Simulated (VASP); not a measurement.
# TiC (P1) in VASP: single point with PBE

Aim: the single point of TiC with PBE.

Everything below comes from runs of VASP 6.6.1. Logs are shortened: lines on timing, memory, paths and dates and some standing lists are left out, and cuts for length are marked.

### Step 1. The cell of the first run

The typed cell holds 16 atoms: a = 5.787 Å, b = 5.412 Å, c = 5.853 Å, α = 80.64°, β = 75.54°, γ = 89.60°.

### Step 2. Single point, PBE

INCAR reads:

```
SYSTEM = TiC
ALGO = Normal
EDIFF = 1E-6
ENCUT = 520
GGA = PE
ISIF = 2
ISMEAR = 0
LASPH = .True.
LCHARG = .True.
LELF = .True.
LREAL = Auto
LVHAR = .True.
LWAVE = .False.
NBANDS = 78
NELM = 100
PREC = Accurate
SIGMA = 0.1
```

KPOINTS reads:

```
k-points
0
Gamma
  6 6 6
  0 0 0
```

POSCAR reads:

```
TiC
1.0
   -1.4426440000      4.3835890000      3.4916910000
    3.9608330000     -1.3730880000      3.4221350000
    3.8591380000      4.2123380000     -1.2713930000
Ti C
8 8
Direct
    0.5982799921      0.9106336086      0.0961288732
    0.4846568875      0.8574211751      0.5771498860
    0.3351511792      0.4004680727      0.1637024648
    0.9699842167      0.8444609797      0.6433060037
    0.2036452716      0.3504802326      0.6389542991
    0.0949399155      0.9094262333      0.1129854622
    0.8564130273      0.4391277554      0.0790473174
    0.7192577184      0.3535583736      0.6518805450
    0.5513924210      0.5450571248      0.3791325833
    0.9084488214      0.1333183327      0.8784537212
    0.1842880784      0.6355527881      0.8588733577
    0.0105097634      0.5424576548      0.3870924020
    0.2698024822      0.0389555945      0.3620982851
    0.3891475820      0.7347000666      0.9291897517
    0.7901524962      0.6852641605      0.3530727033
    0.6322594216      0.6304301014      0.8680790355
```

Potentials or basis: VASP PAW PBE potentials, release 64 (Ti_sv, C).

Launch:

```sh
cat potpaw_PBE.64/Ti_sv/POTCAR potpaw_PBE.64/C/POTCAR > POTCAR
mpirun -np 1 vasp_std > vasp.out
```

OUTCAR:

```text
SYSTEM = TiC
   EDIFF = 1E-6
   ENCUT = 520
   GGA = PE
   ISIF = 2
   ISMEAR = 0
   LASPH = .True.
   LREAL = Auto
   NELM = 100
   PREC = Accurate

 ion  position               nearest neighbor table
   1  0.598  0.911  0.096-  14 2.06  16 2.15  10 2.16  15 2.28  13 2.32   9 2.33   2 2.69   6 2.89
                             6 2.90
   2  0.485  0.857  0.577-  14 2.00  13 2.11   9 2.18  15 2.22  11 2.27  16 2.27   1 2.69   4 2.91

   3  0.335  0.400  0.164-  14 2.06  13 2.09   9 2.21  12 2.22  16 2.31  11 2.36   5 2.66
   4  0.970  0.844  0.643-  11 2.17  13 2.21  10 2.22  16 2.27  12 2.36  15 2.47   2 2.91
   5  0.204  0.350  0.639-  10 2.14  11 2.15  12 2.19   9 2.33  13 2.49   3 2.66   8 2.79
   6  0.095  0.909  0.113-  14 2.08  10 2.17  13 2.17  15 2.19  11 2.24  12 2.31   1 2.89   1 2.90

   7  0.856  0.439  0.079-  16 2.16  10 2.16  11 2.18  15 2.21   9 2.30  12 2.34   8 2.91
   8  0.719  0.354  0.652-  16 2.09  12 2.12  10 2.14   9 2.19  15 2.25   5 2.79   7 2.91
   9  0.551  0.545  0.379-  15 1.54   2 2.18   8 2.19   3 2.21   7 2.30   1 2.33   5 2.33
  10  0.908  0.133  0.878-   5 2.14   8 2.14   7 2.16   1 2.16   6 2.17   4 2.22
  11  0.184  0.636  0.859-  14 1.48   5 2.15   4 2.17   7 2.18   6 2.24   2 2.27   3 2.36
  12  0.011  0.542  0.387-  15 1.53   8 2.12   5 2.19   3 2.22   6 2.31   7 2.34   4 2.36
  13  0.270  0.039  0.362-   3 2.09   2 2.11   6 2.17   4 2.21   1 2.32   5 2.49
  14  0.389  0.735  0.929-  11 1.48  16 1.49   2 2.00   1 2.06   3 2.06   6 2.08
  15  0.790  0.685  0.353-  12 1.53   9 1.54   6 2.19   7 2.21   2 2.22   8 2.25   1 2.28   4 2.47

  16  0.632  0.630  0.868-  14 1.49   8 2.09   1 2.15   7 2.16   4 2.27   2 2.27   3 2.31

  LATTYP: Found a triclinic cell.
 ALAT       =     5.8526214374
 B/A-ratio  =     0.9887819459
 C/A-ratio  =     0.9246322594
 COS(alpha) =     0.0068945747
 COS(beta)  =     0.1626256022
 COS(gamma) =     0.2497417639

  Lattice vectors:

 A1 = (   3.8591380000,   4.2123380000,  -1.2713930000)
 A2 = (  -1.4426440000,   4.3835890000,   3.4916910000)
 A3 = (   3.9608330000,  -1.3730880000,   3.4221350000)

Analysis of symmetry for initial positions (statically):
=====================================================================
 Subroutine PRICEL returns:
 Original cell was already a primitive cell.

 Routine SETGRP: Setting up the symmetry group for a
 triclinic supercell.

 Subroutine GETGRP returns: Found  1 space group operations
 (whereof  1 operations were pure point group operations)
 out of a pool of  2 trial point group operations.

The static configuration has the point symmetry C_1 .

Analysis of symmetry for dynamics (positions and initial velocities):
=====================================================================
 Subroutine PRICEL returns:
 Original cell was already a primitive cell.

 Routine SETGRP: Setting up the symmetry group for a
 triclinic supercell.

 Subroutine GETGRP returns: Found  1 space group operations
 (whereof  1 operations were pure point group operations)
 out of a pool of  2 trial point group operations.

The dynamic configuration has the point symmetry C_1 .

 Subroutine INISYM returns: Found  1 space group operations
 (whereof  1 operations are pure point group operations),
 and found     1 'primitive' translations

----------------------------------------------------------------------------------------

                                     Primitive cell

  volume of cell :     175.0030

  direct lattice vectors                    reciprocal lattice vectors
    -1.442644000  4.383589000  3.491691000    -0.072395638  0.104239727  0.125616713
     3.960833000 -1.373088000  3.422135000     0.115891987 -0.066517425  0.131390759
     3.859138000  4.212338000 -1.271393000     0.113115950  0.107237738 -0.087894410

  length of vectors
     5.786966414  5.411522583  5.852621437     0.178568216  0.187400779  0.178942946

  position of ions in fractional coordinates (direct lattice)
     0.598279992  0.910633609  0.096128873
     0.484656888  0.857421175  0.577149886
     0.335151179  0.400468073  0.163702465
     0.969984217  0.844460980  0.643306004
     0.203645272  0.350480233  0.638954299
     0.094939915  0.909426233  0.112985462
[... 8 lines left out ...]
     0.790152496  0.685264160  0.353072703
     0.632259422  0.630430101  0.868079036

  ion indices of the primitive-cell ions
   primitive index   ion index
                 1           1
                 2           2
                 3           3
                 4           4
                 5           5
                 6           6
[... 8 lines left out ...]
                15          15
                16          16

----------------------------------------------------------------------------------------

 KPOINTS: k-points

Automatic generation of k-mesh.
 Grid dimensions read from file:
 generate k-points for:    6    6    6

 Generating k-lattice:

  Cartesian coordinates                     Fractional coordinates (reciprocal lattice)
    -0.012065940  0.017373288  0.020936119     0.166666667  0.000000000  0.000000000
     0.019315331 -0.011086238  0.021898460    -0.000000000  0.166666667 -0.000000000
     0.018852658  0.017872956 -0.014649068    -0.000000000  0.000000000  0.166666667

  Length of vectors
     0.029761369  0.031233463  0.029823824

  Shift w.r.t. Gamma in fractional coordinates (k-lattice)
     0.000000000  0.000000000  0.000000000

 Subroutine IBZKPT returns following result:
 ===========================================

 Found    112 irreducible k-points:

 Following reciprocal coordinates:
            Coordinates               Weight
  0.000000  0.000000  0.000000      1.000000
  0.166667  0.000000 -0.000000      2.000000
  0.333333  0.000000  0.000000      2.000000
  0.500000  0.000000  0.000000      1.000000
  0.000000  0.166667  0.000000      2.000000
  0.166667  0.166667  0.000000      2.000000
[... 16 lines left out ...]
  0.333333  0.000000  0.166667      2.000000
  0.500000  0.000000  0.166667      2.000000
 [... further k-points ...]
   k-points           NKPTS =    112   k-points in BZ     NKDIM =    112   number of bands    NBANDS=     78
   number of dos      NEDOS =    301   number of ions     NIONS =     16
   total plane-waves  NPLWV =  92160
   dimension x,y,z NGX =    48 NGY =   40 NGZ =   48
   dimension x,y,z NGXF=    96 NGYF=   80 NGZF=   96
   ions per type =               8   8
   NGX,Y,Z   is equivalent  to a cutoff of  13.79, 12.29, 13.63 a.u.
   NGXF,Y,Z  is equivalent  to a cutoff of  27.58, 24.58, 27.27 a.u.
 SYSTEM =  TiC
   PREC   = accura    normal or accurate (medium, high low for compatibility)
   ISTART =      0    job   : 0-new  1-cont  2-samecut
   ICHARG =      2    charge: 1-file 2-atom 10-const
   ISPIN  =      1    spin polarized calculation?
   LNONCOLLINEAR =      F non collinear calculations
   LSORBIT =      F    spin-orbit coupling
   LASPH  =      T    aspherical Exc in radial PAW
   ENCUT  =  520.0 eV  38.22 Ry    6.18 a.u.  10.76 10.06 10.88*2*pi/ulx,y,z
   NELM   =    100;   NELMIN=  2; NELMDL= -5     # of ELM steps
   EDIFF  = 0.1E-05   stopping-criterion for ELM
   LREAL  =      T    real-space projection
   EDIFFG = 0.1E-04   stopping-criterion for IOM
   NSW    =      0    number of steps for IOM
   IBRION =     -1    ionic relax: 0-MD 1-quasi-New 2-CG
   NFREE  =      0    steps in history (QN), initial steepest desc. (CG)
   ISIF   =      2    stress and relaxation
   ISYM   =      2    0-nonsym 1-usesym 2-fastsym
   POTIM  = 0.5000    time-step for ionic-motion
   TEBEG  =    0.0;   TEEND  =   0.0 temperature during run
   PSTRESS=    0.0 pullay stress
   NELECT =     128.0000    total number of electrons
   NUPDOWN=      -1.0000    fix difference up-down
   EMIN   =  10.00;   EMAX   =-10.00  energy-range for DOS
   EFERMI =   0.00;   METHOD = LEGACY
   ISMEAR =     0;   SIGMA  =   0.10  broadening in eV -4-tet -1-fermi 0-gaus
   EFERMI_NEDOS =   21; number of points for ismear=-14 and -15
   IALGO  =     38    algorithm
   IMIX   =      4    mixing-type and parameters
     AMIX     =   0.40;   BMIX     =  1.00
     AMIX_MAG =   1.60;   BMIX_MAG =  1.00
  volume/ion in A,a.u.               =      10.94        73.81
  Fermi-wavevector in a.u.,A,eV,Ry     =   1.475015  2.787373 29.601760  2.175668
  Thomas-Fermi vector in A             =   2.589715
   LORBIT       =      0    0 simple, 1 ext, 2 COOP (PROOUT), +10 PAW based schemes
   GGA     = PE    functional components
   LHFCALC =     F    Hartree Fock is set to
   AEXX    =    0.0000 exact exchange contribution
   IVDW    =     0    specifies the selected vdW correction
   LEPSILON=     F    determine dielectric tensor
   LRPA    =     F    only Hartree local field effects (RPA)
 non-spin polarized calculation
 Gauss-broadening in eV      SIGMA  =   0.10
  energy-cutoff  :      520.00
  volume of cell :      175.00
 maximum number of plane-waves:      4736
 NGX is ok and might be reduce to    48

 number of electron     127.9999999 magnetization

 Free energy of the ion-electron system (eV)
  ---------------------------------------------------
  ext. energy  EPLUGINS =         0.00000000
  ---------------------------------------------------
  free energy    TOTEN  =      -142.67018295 eV

  energy without entropy =     -142.64090062  energy(sigma->0) =     -142.65554178

 E-fermi :   9.1652     XC(G=0): -12.1757

 val. band max:        9.1616652527   @ k =  -0.3333  -0.0000   0.1667
 cond. band min:       9.1670538459   @ k =  -0.1667   0.3333   0.1667
 fundamental gap:      0.0053885932
 Fermi energy:         9.1652065454

 k-point     1 :       0.0000    0.0000    0.0000
  band No.  band energies     occupation
      1     -47.8659      2.00000
      2     -47.8337      2.00000
      3     -47.7930      2.00000
      4     -47.7738      2.00000
      5     -47.7553      2.00000
      6     -47.7027      2.00000
[... 68 lines left out ...]
     75      11.1618      0.00000
     76      11.3619      0.00000

 k-point     2 :       0.1667    0.0000   -0.0000
  band No.  band energies     occupation
      1     -47.8635      2.00000
      2     -47.8329      2.00000
      3     -47.7931      2.00000
      4     -47.7749      2.00000
      5     -47.7568      2.00000
      6     -47.7006      2.00000
[... 68 lines left out ...]
     75      11.1821      0.00000
     76      11.2660      0.00000

 k-point     3 :       0.3333    0.0000    0.0000
  band No.  band energies     occupation
      1     -47.8585      2.00000
      2     -47.8311      2.00000
      3     -47.7956      2.00000
      4     -47.7743      2.00000
      5     -47.7609      2.00000
      6     -47.6955      2.00000
[... 1648 lines left out ...]
     75      11.0897      0.00000
     76      11.1614      0.00000

 k-point    24 :       0.5000    0.0000    0.1667
  band No.  band energies     occupation
      1     -47.8545      2.00000
      2     -47.8305      2.00000
      3     -47.7977      2.00000
      4     -47.7718      2.00000
      5     -47.7647      2.00000
      6     -47.6924      2.00000
[... 68 lines left out ...]
     75      11.0040      0.00000
     76      11.0635      0.00000

 [... further k-points ...]

 [bands above 76 left out]

------------------------ aborting loop because EDIFF is reached ----------------------------------------

  FORCE on cell =-STRESS in cart. coord.  units (eV):
  Direction    XX          YY          ZZ          XY          YZ          ZX
  --------------------------------------------------------------------------------------
  -------------------------------------------------------------------------------------
  Total        0.3507355      0.3141316      0.2793586     -0.1931600     -0.0724929     -0.1055591
  in kB        3.2110334      2.8759195      2.5575677     -1.7684068     -0.6636825     -0.9664085
  external PRESSURE =       2.8815069 kB  Pullay stress =       0.0000000 kB

 VOLUME and BASIS-vectors are now :
 -----------------------------------------------------------------------------
  energy-cutoff  :      520.00
  volume of cell :      175.00
      direct lattice vectors                 reciprocal lattice vectors
    -1.442644000  4.383589000  3.491691000    -0.072395638  0.104239727  0.125616713
     3.960833000 -1.373088000  3.422135000     0.115891987 -0.066517425  0.131390759
     3.859138000  4.212338000 -1.271393000     0.113115950  0.107237738 -0.087894410

 POSITION                                       TOTAL-FORCE (eV/Angst)
 -----------------------------------------------------------------------------------
      3.11474      1.77716      5.08310        -0.011930      0.025683      0.004334
      4.92422      3.37837      3.89270        -0.043094     -0.044529      0.058413
      1.73443      1.60886      2.33257        -0.041720      0.027077     -0.008264
      4.42803      5.80232      5.45885         0.030921     -0.036766     -0.038141
      3.56022      3.10295      1.09810        -0.024330     -0.043657      0.003162
      3.90115     -0.35661      3.30003         0.008781     -0.021166      0.045179
[... 8 lines left out ...]
      2.93686      4.01004      4.65514         0.023948     -0.012136     -0.010092
      4.93494      5.56257      3.26140        -0.041872      0.018937      0.033252
 -----------------------------------------------------------------------------------
    total drift:                               -0.013628      0.005297      0.021510

  FREE ENERGIE OF THE ION-ELECTRON SYSTEM (eV)
  ---------------------------------------------------
  free  energy   TOTEN  =      -142.6701829478 eV

  energy  without entropy=     -142.6409006201  energy(sigma->0) =     -142.65554178
```

Wall time 22 min (1 thread of Intel Xeon 6975P-C (Granite Rapids), shared host); peak memory 0.91 GiB.

What came out:

```yaml
Free_energy: -142.6702 eV
Pressure: 0.3 GPa
Largest_force: 0.085 eV/Å
Band_gap_on_the_k_mesh: zero (bands 64 and 65 overlap by 0.32 eV)
```

Forces in eV/Å, atoms in the order of the input:
```
Ti  -0.012  0.026  0.004
Ti  -0.043 -0.045  0.058
Ti  -0.042  0.027 -0.008
Ti   0.031 -0.037 -0.038
Ti  -0.024 -0.044  0.003
Ti   0.009 -0.021  0.045
Ti  -0.040  0.038 -0.029
Ti   0.040  0.033 -0.025
C   -0.009 -0.026  0.002
C    0.029  0.001 -0.013
C    0.003 -0.037 -0.041
C   -0.028  0.027  0.027
C    0.022  0.043  0.003
C    0.083  0.007 -0.012
C    0.024 -0.012 -0.010
C   -0.042  0.019  0.033
```

Levels at points of the mesh, in eV from the Fermi level:
| k point | band 60 | band 61 | band 62 | band 63 | band 64 | band 65 | band 66 | band 67 | band 68 | band 69 |
| --- | --- | --- | --- | --- | --- | --- | --- | --- | --- | --- |
| (0.00, 0.00, 0.00) | -1.57 | -1.21 | -0.63 | -0.56 | 0.01 | 0.19 | 0.36 | 0.69 | 0.99 | 1.16 |
| (0.50, 0.00, 0.00) | -1.46 | -0.71 | -0.48 | -0.36 | -0.21 | 0.21 | 0.36 | 0.65 | 0.79 | 0.92 |
| (0.00, 0.50, 0.00) | -1.21 | -1.10 | -0.98 | -0.65 | -0.40 | 0.10 | 0.30 | 0.45 | 0.95 | 1.05 |
| (0.50, 0.50, 0.00) | -1.35 | -1.08 | -0.66 | -0.37 | -0.22 | 0.15 | 0.28 | 0.55 | 0.76 | 0.93 |
| (0.00, 0.00, 0.50) | -1.37 | -1.18 | -0.58 | -0.18 | 0.09 | 0.26 | 0.44 | 0.80 | 0.83 | 0.92 |
| (0.50, 0.00, 0.50) | -1.41 | -0.77 | -0.35 | -0.10 | -0.05 | 0.10 | 0.23 | 0.51 | 0.78 | 1.11 |
| (0.00, 0.50, 0.50) | -1.38 | -1.07 | -0.95 | -0.80 | -0.38 | 0.04 | 0.15 | 0.50 | 0.68 | 1.30 |
| (0.50, 0.50, 0.50) | -1.61 | -0.90 | -0.69 | -0.31 | -0.18 | 0.15 | 0.33 | 0.53 | 0.70 | 0.91 |
